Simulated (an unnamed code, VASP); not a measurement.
## H6C2SO in VASP and in the unnamed code

```xyz
40
Lattice="5.2677 0.0000 -0.0050 0.0000 6.7785 0.0000 -0.9599 0.0000 11.1188" Properties=species:S:1:pos:R:3 pbc="T T T"
H     1.2287    6.2373    0.3596
H     3.5590    2.8481    5.1948
H     3.0791    0.5412   10.7543
H     0.7488    3.9304    5.9190
H     1.1983    5.4787    2.0131
H     3.5895    2.0895    3.5413
H     3.1096    1.2998    9.1007
H     0.7184    4.6890    7.5725
H     2.6290    6.4469    1.4978
H     2.1588    3.0576    4.0566
H     1.6788    0.3316    9.6161
H     2.1491    3.7209    7.0572
H     1.1411    2.0040   -0.0179
H     3.6467    5.3933    5.5723
H     3.1667    4.7745   11.1317
H     0.6612    1.3853    5.5416
H     1.0808    3.2120    1.3286
H     3.7070    6.6012    4.2258
H     3.2270    3.5666    9.7852
H     0.6009    0.1773    6.8880
H     2.5537    2.2038    1.0945
H     2.2341    5.5931    4.4600
H     1.7542    4.5747   10.0194
H     2.0737    1.1854    6.6539
C     1.5412    6.3292    1.4093
C     3.2466    2.9399    4.1451
C     2.7667    0.4493    9.7045
C     1.0612    3.8386    6.9688
C     1.4588    2.2356    1.0067
C     3.3290    5.6248    4.5477
C     2.8490    4.5429   10.1071
C     0.9789    1.1537    6.5661
S     0.7768    1.0062    2.1455
S     4.0110    4.3954    3.4089
S     3.5311    5.7723    8.9683
S     0.2968    2.3831    7.7050
O     4.5518    0.9147    1.8534
O     0.2360    4.3039    3.7011
O    -0.2440    5.8638    9.2605
O     4.0719    2.4746    7.4128
```

Alike in both runs: functional PBE; dispersion D3(BJ); k mesh 4 × 4 × 2; occupations gaussian, width 0.1 eV; no spin polarisation.

The unnamed code relaxed the structure, and its values are those at the end. VASP's run is a single point on that final structure, the one shown.

|  | VASP | unnamed code |
| --- | --- | --- |
| version | VASP 6.6.1 | unnamed code |
| potentials or method | VASP PAW PBE potentials, release 64 (H, C, S, O) | scalar-relativistic, plane waves, PAW |
| plane-wave cutoff (eV) | 520 | 420 |
| valence electrons in the cell | 104 | 104 |

The unnamed code gave:

- gap on the k mesh at the Fermi level (eV): 4.18
- least direct gap on the mesh (eV): 4.18
- pressure (GPa): -0.2
- rms of the force components (eV/Å): 0.016

Which values does VASP return?

gap on the k mesh at the Fermi level (eV): 4.19; least direct gap on the mesh (eV): 4.19; pressure (GPa): -0.5; rms of the force components (eV/Å): 0.032.

Time and hardware:

|  | VASP | unnamed code |
| --- | --- | --- |
| wall time | not given | 36 s |
| run on | 1 core | 8 threads |
| processor | Intel Xeon Platinum 8488C (Sapphire Rapids) | Arm Neoverse V2 |
| launch command | `mpirun -np 1 vasp_std > vasp.out` | `dft run input.yaml --threads 8 --pin off --max-ram 22528MiB --backend cpu --events-out ev --progress --plain --runs-dir out` |

Each time is that of a single run on a host shared with other jobs, which can slow it. The unnamed code's time covers its whole relaxation, of 5 steps. The unnamed code was a development build.
